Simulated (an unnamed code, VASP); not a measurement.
## Two plane-wave programs on ZnSnP2

```
CELL_PARAMETERS angstrom
-2.88085 2.88085 5.35870
2.88085 -2.88085 5.35870
2.88085 2.88085 -5.35870
ATOMIC_POSITIONS crystal
Zn 0.75000 0.25000 0.50000
Zn 0.00000 0.00000 0.00000
Sn 0.25000 0.75000 0.50000
Sn 0.50000 0.50000 0.00000
P 0.37500 0.35049 0.47549
P 0.64951 0.12500 0.02451
P 0.10049 0.62500 0.97549
P 0.87500 0.89951 0.52451
```

Alike in both runs: task single point; functional PBEsol; k mesh 8 × 8 × 8; occupations gaussian, width 0.05 eV; no spin polarisation.

```csv
,VASP,unnamed code
version,VASP 6.6.1,unnamed code
potentials or method,"VASP PAW PBE potentials, release 64 (Zn, Sn_d, P)","scalar-relativistic, plane waves, PAW"
plane-wave cutoff (eV),500,520
valence electrons in the cell,72,72
```

|  | VASP | unnamed code | unnamed code less VASP |
| --- | --- | --- | --- |
| gap on the k mesh at the Fermi level (eV) | 0.59 | 0.58 | -0.011 |
| least direct gap on the mesh (eV) | 0.59 | 0.58 | -0.011 |
| pressure (GPa) | 0.1 | 0.0 | -0.08 |
| traceless stress, the component that is largest in VASP (GPa) | 2.47 | 2.46 | -0.007 |
| rms of the force components (eV/Å) | 0.056 | 0.047 | -0.0095 |

VASP's potentials were made for PBE, not for PBEsol. Atom by atom the forces differ by 0.010 eV/Å (rms over components).

Run times:

|  | VASP | unnamed code |
| --- | --- | --- |
| wall time | not given | 23 s |
| run on | 1 core | 2 threads |
| processor | Intel Xeon 6975P-C (Granite Rapids) | Intel Xeon 6975P-C (Granite Rapids) |
| launch command | `mpirun -np 1 vasp_std > vasp.out` | `dft run input.yaml --threads 2 --pin off --max-ram 4096MiB --backend cpu --events-out ev --progress --plain --runs-dir out` |

Each run was timed once on a shared host, so it is rough. A run may also have computed things that aren't shown. The unnamed code was a development build.
